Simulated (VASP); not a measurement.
A run of VASP 6.6.1:

Contents of INCAR:

```
SYSTEM = MoS2
PREC = Accurate ; ENCUT = 520
EDIFF = 1E-6 ; ISMEAR = 0
SIGMA = 0.02 ; LREAL = .False.
LASPH = .True. ; NELM = 100
ALGO = Normal ; ISIF = 2
LWAVE = .False. ; LCHARG = .True.
GGA = PE ; IVDW = 12
LELF = .True. ; LVHAR = .True.
NBANDS = 35
```

Contents of KPOINTS:

```
Automatic mesh
0
Gamma
  15 15 4
  0 0 0
```

The input POSCAR:

```
MoS2
1.0
    3.1035810316      0.0000000000      0.0000000000
   -1.5517905158      2.6877800161      0.0000000000
    0.0000000000      0.0000000000     11.5078347751
Mo S
2 4
Direct
    0.3333333333      0.6666666667      0.2500000000
    0.6666666667      0.3333333333      0.7500000000
    0.3333333333      0.6666666667      0.6136298831
    0.6666666667      0.3333333333      0.1136298831
    0.3333333333      0.6666666667      0.8863701169
    0.6666666667      0.3333333333      0.3863701169
```

Potentials or basis: VASP PAW PBE potentials, release 64 (Mo_sv, S).

Launch:

```console
$ cat potpaw_PBE.64/Mo_sv/POTCAR potpaw_PBE.64/S/POTCAR > POTCAR
$ mpirun -np 1 vasp_std > vasp.out
```

Hardware: 1 thread of Intel(R) Xeon(R) Platinum 8259CL CPU @ 2.50GHz (Skylake/Cascade Lake), on a shared host.

Question: How long does it take, and how much memory?

Answer: Wall time 4.1 min on 1 thread of Intel(R) Xeon(R) Platinum 8259CL CPU @ 2.50GHz (Skylake/Cascade Lake), with other jobs on the host, peak memory 0.36 GiB. Counts: scf iterations 15, k points 81.
